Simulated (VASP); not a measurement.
Set up this calculation in VASP 6.6.1, as the native input.

- Task: single point
- Functional: PBEsol
- Potentials or basis: VASP PAW PBE potentials, release 64 (In_d, As)
- Cutoff: 500 eV
- k mesh: 10 × 10 × 10
- Occupations: gaussian, width 0.02 eV
- Spin: no spin polarisation
- Dipole correction: no
- Further INCAR settings: ALGO = Normal; EDIFF = 1e-06; NBANDS = 16

The structure of InAs lies in POSCAR:

```
InAs
1.0
    0.0000000000      2.8897092190      2.8897092190
    2.8897092190      0.0000000000      2.8897092190
    2.8897092190      2.8897092190      0.0000000000
In As
1 1
Direct
    0.0000000000      0.0000000000      0.0000000000
    0.2500000000      0.2500000000      0.2500000000
```

The input as run:

INCAR

```
SYSTEM = InAs
PREC = Accurate
ENCUT = 500
EDIFF = 1E-6
ISMEAR = 0
SIGMA = 0.02
LREAL = .False.
LASPH = .True.
NELM = 120
ALGO = Normal
ISIF = 2
LWAVE = .False.
LCHARG = .False.
GGA = PS
NBANDS = 16
GGA_COMPAT = .False.
```

KPOINTS

```
Automatic mesh
0
Gamma
  10 10 10
  0 0 0
```

Potentials or basis: VASP PAW PBE potentials, release 64 (In_d, As).

Run with:

```console
$ cat potpaw_PBE.64/In_d/POTCAR potpaw_PBE.64/As/POTCAR > POTCAR
$ mpirun -np 1 vasp_std > vasp.out
```

It gave:

| Item | Value |
| --- | --- |
| Pressure | 12.6 GPa |
| Band gap on the k mesh | 0.41 eV |

Caveat: the cell stands under pressure; semilocal functionals underestimate gaps, and a narrow one can read as zero; the PAW data sets were made with another functional, which shifts forces and pressure a little; spin-orbit coupling is left out, which moves the levels of the heavy elements.

Run time: 46 s on 1 thread of Intel Xeon 8481C, on a shared host, peak memory 0.18 GiB.
